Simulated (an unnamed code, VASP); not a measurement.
# BiW: VASP beside the unnamed code

Contents of INCAR:

```
SYSTEM = BiW
PREC     = Accurate       ! precision mode
ENCUT    = 600            ! plane-wave cutoff, eV
EDIFF    = 1E-6           ! SCF threshold, eV
ISMEAR   = 0              ! smearing method
SIGMA    = 0.05           ! smearing width, eV
LREAL    = .FALSE.        ! projectors in reciprocal space
LASPH    = .TRUE.         ! aspherical terms in the spheres
NELM     = 100            ! most SCF steps
ALGO     = Fast           ! electronic algorithm
ISIF     = 3              ! what is computed and relaxed
LWAVE    = .FALSE.        ! write WAVECAR
LCHARG   = .FALSE.        ! write CHGCAR
GGA      = PE             ! functional
IBRION   = 2              ! ionic algorithm
NSW      = 80             ! ionic steps
EDIFFG   = -0.01          ! ionic threshold
```

KPOINTS

```
Automatic mesh
0
G
  10 10 6
  0 0 0
```

POSCAR

```
BiW
1.0
    4.2053434879      0.0000000000      0.0000000000
   -2.1026717440      3.6419342922      0.0000000000
    0.0000000000      0.0000000000      5.8612192742
W Bi
2 2
Direct
    0.0000000000      0.0000000000      0.0000000000
    0.0000000000      0.0000000000      0.5000000000
    0.3333333333      0.6666666667      0.2500000000
    0.6666666667      0.3333333333      0.7500000000
```

Input for the unnamed code:

```yaml
crystal:
  lattice:
    - [4.2053434879, 0.0, 0.0]
    - [-2.102671744, 3.6419342922, 0.0]
    - [0.0, 0.0, 5.8612192742]
  atoms:
    - { symbol: W, position: [0.0, 0.0, 0.0] }
    - { symbol: W, position: [0.0, 0.0, 0.5] }
    - { symbol: Bi, position: [0.3333333333, 0.6666666667, 0.25] }
    - { symbol: Bi, position: [0.6666666667, 0.3333333333, 0.75] }
basis:
  ecutwfc: 420
  ecutrho_ratio: 4
kpoints:
  mp_grid: { grid: [10, 10, 6] }
hamiltonian:
  xc: pbe
scf:
  occupations: { method: gaussian, width: 0.05 }
output:
  forces: true
  stress: true
  eigenvalues: true
relax:
  f_tol: 0.01
  max_steps: 60
  cell: { stress_tol: 0.04 }
```

Alike in both runs: task relaxation of cell and atoms; functional PBE; k mesh 10 × 10 × 6; occupations gaussian, width 0.05 eV; no spin polarisation.

|  | VASP | unnamed code |
| --- | --- | --- |
| version | VASP 6.6.1 | unnamed code |
| potentials or method | VASP PAW PBE potentials, release 64 (W_sv, Bi_d) | scalar-relativistic, plane waves, PAW |
| plane-wave cutoff (eV) | 600 | 420 |
| valence electrons in the cell | 58 | 58 |

```csv
,VASP,unnamed code,unnamed code less VASP
"gap on the k mesh at the Fermi level, each at its own relaxed structure (eV)",none,none,-
relaxed volume (Å³/atom),23.89,23.88,-0.009
relaxed length of the cell vector where the two differ most in proportion (Å),5.162,5.153,-0.0090
```

A gap of «none» marks a metal or a gap that the smearing closes.

Spin-orbit coupling is off throughout.

Cost of the runs:

|  | VASP | unnamed code |
| --- | --- | --- |
| wall time | not given | 47 s |
| run on | 1 core | 2 threads |
| processor | AMD EPYC 7R13 | Arm Neoverse V2 |
| launch command | `mpirun -np 1 vasp_std > vasp.out` | `dft run input.yaml --threads 2 --pin off --max-ram 2662MiB --backend cpu --events-out ev --progress --plain --runs-dir out` |

Each time is that of a single run on a shared host, so it is rough. The unnamed code's time covers its whole relaxation, of 9 steps. The unnamed code was a development build. These times show the scale of the cost.
